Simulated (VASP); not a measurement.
The system is ZrBeAs.

```
CELL_PARAMETERS angstrom
3.88199 -0.01168 -0.01682
-0.01168 3.89466 -0.02470
-0.02791 -0.04097 6.47692
ATOMIC_POSITIONS crystal
As 0.99545 0.49906 0.77537
As 0.48098 0.00275 0.21311
Zr 0.97851 0.50658 0.35810
Zr 0.50024 0.00287 0.64061
Be 0.99696 0.99447 0.00852
Be 0.49126 0.49543 0.00281
```

Base run:

- Program: VASP 6.6.1
- Functional: PBE
- Potentials or basis: VASP PAW PBE potentials, release 64 (As, Zr_sv, Be)
- Cutoff: 600 eV
- k mesh: 5 × 5 × 3
- Occupations: methfessel-paxton, width 0.01 eV
- Spin: no spin polarisation

Its results: band gap on the k mesh zero (bands 19 and 20 overlap by 1.07 eV); pressure -5.4 GPa; largest force 1.308 eV/Å.

Q: The run is repeated on the same cell with these changes: occupations from methfessel-paxton, width 0.01 eV to gaussian, width 0.0529 eV; dispersion from none to D3(BJ). What comes out?

A: Band gap on the k mesh zero (bands 19 and 20 overlap by 1.07 eV); pressure -10.1 GPa; largest force 1.312 eV/Å.

Caveats: forces of over 1 eV/Å act on the atoms, so gaps and moduli don't describe the material at rest; the stress differs along the axes, from -10 to 3 GPa (at least some runs); three body term missing (at least some runs); the stress differs along the axes, from -14 to -2 GPa (at least some runs).

Wall-clock times with 6 atoms in the input: PBE single point, 2 min; PBE+D3(BJ) single point, 2.4 min. They ran on one MPI rank of Intel Xeon (Emerald Rapids). Launch command: `mpirun -np 1 vasp_std > vasp.out`. This isn't a like-for-like benchmark. The hosts were shared with other jobs, which can slow a run.
